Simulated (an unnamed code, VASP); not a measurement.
Ge2SbO3: VASP beside the unnamed code

```xyz
6
Lattice="4.4106 0.0000 0.0000 -2.2053 3.8197 0.0000 0.0000 0.0000 6.3224" Properties=species:S:1:pos:R:3 pbc="T T T"
Ge    0.0000    0.0000    4.1195
Ge    0.0000    0.0000    2.2029
Sb    0.0000    0.0000    0.0000
O     2.2053    0.0000    0.0000
O    -1.1027    1.9099    0.0000
O     1.1027    1.9099    0.0000
```

Alike in both runs: task relaxation of cell and atoms; functional PBE; k mesh 6 × 6 × 4; occupations gaussian, width 0.1 eV; no spin polarisation.

|  | VASP | unnamed code |
| --- | --- | --- |
| version | VASP 6.6.1 | unnamed code |
| potentials or method | VASP PAW PBE potentials, release 64 (Ge_d, Sb, O), cutoff 600 eV | scalar-relativistic, plane waves, PAW |
| valence electrons in the cell | 51 | 61 |

VASP gave:

| Property | Result |
| --- | --- |
| gap on the k mesh at the Fermi level, each at its own relaxed structure (eV) | none |
| relaxed volume (Å³/atom) | 21.65 |
| relaxed length of the cell vector where the two differ most in proportion (Å) | 7.908 |

Which values does the unnamed code return?

gap on the k mesh at the Fermi level, each at its own relaxed structure (eV): none; relaxed volume (Å³/atom): 22.07; relaxed length of the cell vector where the two differ most in proportion (Å): 8.036.

A gap of «none» marks a metal or a gap that the smearing closes. VASP's potentials hold 51 valence electrons a cell and the unnamed code's 61, so a difference there can come from the potentials and not from the codes.

Spin-orbit coupling is off throughout. Noted on VASP's run: the volume moved by over 15 %.

How long it took:

|  | VASP | unnamed code |
| --- | --- | --- |
| wall time | not given | 80 s |
| run on | 1 core | 1 thread |
| processor | virtual AMD Turin | Intel Xeon 6975P-C (Granite Rapids) |
| launch command | `mpirun -np 1 vasp_std > vasp.out` | `dft run input.yaml --threads 1 --pin off --max-ram 2560MiB --backend cpu --events-out ev --progress --plain --runs-dir out` |

Each run was timed once on a host shared with other jobs, which can slow it. The unnamed code's time covers its whole relaxation, of 14 steps. The unnamed code was a development build.
